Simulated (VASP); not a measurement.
Here is a VASP 6.6.1 calculation.

INCAR

```
SYSTEM = ZnAu
PREC     = Accurate       ! precision mode
ENCUT    = 500            ! plane-wave cutoff, eV
EDIFF    = 1E-6           ! SCF threshold, eV
ISMEAR   = -1             ! smearing method
SIGMA    = 0.05           ! smearing width, eV
LREAL    = .False.        ! projectors in reciprocal space
LASPH    = .True.         ! aspherical terms in the spheres
NELM     = 120            ! most SCF steps
ALGO     = Normal         ! electronic algorithm
ISIF     = 2              ! what is computed and relaxed
LWAVE    = .False.        ! write WAVECAR
LCHARG   = .False.        ! write CHGCAR
GGA      = PS             ! functional
NBANDS   = 18             ! bands
GGA_COMPAT= .False.
```

Contents of KPOINTS:

```
Automatic mesh
0
Gamma
  7 7 7
  0 0 0
```

File POSCAR:

```
ZnAu
1.0
    3.1470000000      0.0157350000      0.0000000000
    0.0157350000      3.1470000000      0.0000000000
    0.0000000000      0.0000000000      3.1470000000
Au Zn
1 1
Direct
    0.0000000000      0.0000000000      0.0000000000
    0.5000000000      0.5000000000      0.5000000000
```

Potentials or basis: VASP PAW PBE potentials, release 64 (Au, Zn).

Launch:

```sh
$ cat potpaw_PBE.64/Au/POTCAR potpaw_PBE.64/Zn/POTCAR > POTCAR
$ mpirun -np 1 vasp_std > vasp.out
```

Task: What does it give for the pressure?

Result: -2.6 GPa.

Task: What does it give for the band gap on the k mesh?

Result: Zero (an odd number of electrons rules out a gap without spin polarisation).

Stress tensor (GPa, compression positive):
```
-2.58 -0.16  0.00
-0.16 -2.58  0.00
 0.00  0.00 -2.62
```

Caveat: the PAW data sets were made with another functional, which shifts forces and pressure a little; spin-orbit coupling is left out, which moves the levels of the heavy elements.

Run time: the PBEsol single point behind this (2 atoms in its input) took 11 s of wall time on one MPI rank of Intel Xeon Platinum 8488C (Sapphire Rapids). The host was shared with other jobs.
